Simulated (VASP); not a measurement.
## Mn: single point with LDA

The system is Mn.

```xyz
1
Lattice="2.2298 0.0000 0.0000 0.0000 2.2298 0.0000 0.0000 0.0000 2.2298" Properties=species:S:1:pos:R:3 pbc="T T T"
Mn    0.0000    0.0000    0.0000
```

- Program: VASP 6.6.1
- Task: single point
- Functional: LDA
- Potentials or basis: VASP PAW LDA potentials, release 64 (Mn_pv)
- Cutoff: 520 eV
- k mesh: 13 × 13 × 13
- Occupations: fermi-dirac, width 0.1 eV
- Spin: no spin polarisation

```json
{"Pressure": "0.8 GPa"}
```

Levels at points of the mesh, in eV from the Fermi level:
```csv
k point,band 3,band 4,band 5,band 6,band 7,band 8,band 9,band 10
"(0.00, 0.00, 0.00)",-47.23,-8.24,-4.00,-4.00,1.84,1.84,1.84,21.26
```

It took 5.8 s on 1 thread of AMD EPYC 9R45 96-Core Processor (Zen 5) (shared host), peak memory 0.09 GiB.

Caveat: the run has no spin polarisation. Spin polarisation is off, so any magnetic state and its effect on volume and gap are missing.
